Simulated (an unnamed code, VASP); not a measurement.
**One calculation of Cs, two programs**

```xyz
1
Lattice="-2.4343 2.4343 2.0082 2.4343 -2.4343 2.0082 2.4343 2.4343 -2.0082" Properties=species:S:1:pos:R:3 pbc="T T T"
Cs    0.0000    0.0000    0.0000
```

Alike in both runs: task single point; functional r2SCAN; k mesh 6 × 6 × 6; non-collinear spin, spin-orbit coupling.

|  | VASP | unnamed code |
| --- | --- | --- |
| version | VASP 6.6.1 | unnamed code |
| potentials or method | VASP PAW PBE potentials, release 64 (Cs_sv) | PAW plane waves |
| plane-wave cutoff (eV) | 550 | 500 |
| occupations | fermi-dirac, width 0.1 eV | fermi-dirac |
| valence electrons in the cell | 9 | 9 |

```csv
,VASP,unnamed code,unnamed code less VASP
pressure (GPa),5.3,5.2,-0.09
"traceless stress, the component that is largest in VASP (GPa)",-0.37,-0.40,-0.032
```

VASP's potentials were made for PBE, not for r2SCAN.

How long it took:

- unnamed code: 17 s of wall time on 1 thread of an Arm Neoverse V2, started by `dft run input.yaml --threads 1 --pin off --max-ram 2560MiB --backend cpu --events-out ev --progress --plain --runs-dir out`.

Each time is that of a single run on a host shared with other jobs, which can slow it. A run may also have computed things that aren't shown. The unnamed code was a development build. These times show the scale of the cost.
